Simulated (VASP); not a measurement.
# GdO: single point with PBE

GdO:

```
Gd O
1.0
     3.27503    0.00000    0.00000
    -1.63752    2.83626    0.00000
     0.00000    0.00000    3.18839
Gd O
1 1
Direct
  0.66667 0.33333 0.50000
  0.00000 0.00000 0.00000
```

| Item | Value |
| --- | --- |
| Program | VASP 6.6.1 |
| Task | single point |
| Functional | PBE |
| Potentials or basis | VASP PAW PBE potentials, release 64 (Gd, O) |
| Cutoff | 520 eV |
| k mesh | 6 × 6 × 6 |
| Occupations | gaussian, width 0.1 eV |
| Spin | collinear spin, ferromagnetic start |
| Starting moments | [7.0, 0.0] μB |

```json
{
 "Pressure": "4.5 GPa",
 "Net moment": "7.52 μB per cell",
 "Site moments": "Gd +6.98; O -0.02 μB",
 "Valence electrons inside the program's atomic spheres": "Gd 15.33; O 4.98"
}
```

Stress tensor (GPa, compression positive):
```
5.47 0.00 0.00
0.00 5.47 0.00
0.00 0.00 2.53
```

Levels at points of the mesh, in eV from the Fermi level:
Spin up:
| k point | band 14 | band 15 | band 16 | band 17 | band 18 | band 19 |
| --- | --- | --- | --- | --- | --- | --- |
| (0.00, 0.00, 0.00) | -4.42 | -3.60 | -2.54 | 0.01 | 3.00 | 3.00 |
| (0.50, 0.00, 0.00) | -4.36 | -3.70 | -1.90 | 2.85 | 4.73 | 4.81 |
| (0.00, 0.00, 0.50) | -3.86 | -3.86 | 1.22 | 1.40 | 1.40 | 3.90 |
| (0.50, 0.00, 0.50) | -4.64 | -4.63 | 0.15 | 2.39 | 5.76 | 6.72 |
Spin down:
| k point | band 4 | band 5 | band 6 | band 7 | band 8 | band 9 | band 10 | band 11 | band 12 | band 13 |
| --- | --- | --- | --- | --- | --- | --- | --- | --- | --- | --- |
| (0.00, 0.00, 0.00) | -19.94 | -19.72 | -4.75 | -4.75 | -4.18 | -1.02 | -0.20 | 0.55 | 0.55 | 0.56 |
| (0.50, 0.00, 0.00) | -19.87 | -18.06 | -6.39 | -5.24 | -4.34 | -0.55 | 0.38 | 0.42 | 0.61 | 0.65 |
| (0.00, 0.00, 0.50) | -19.78 | -17.38 | -6.81 | -4.74 | -4.74 | 0.09 | 0.33 | 0.73 | 0.73 | 0.76 |
| (0.50, 0.00, 0.50) | -20.11 | -19.15 | -5.74 | -5.44 | -5.44 | 0.38 | 0.48 | 0.51 | 0.57 | 0.65 |

Run time: 2.3 min on 1 thread of AMD EPYC 7R13, on a shared host, peak memory 0.15 GiB.

Caveat: the k points lie up to 0.37 Å⁻¹ apart; spin-orbit coupling is left out, which moves the levels of the heavy elements; a cell with one magnetic atom can't hold antiferromagnetic order, which such compounds often take; without U or exact exchange the f levels are misplaced, which can close gaps and shift moments and volumes. With open d or f shells a metallic result of PBE can be an artefact of self-interaction; +U or a hybrid may open a gap.
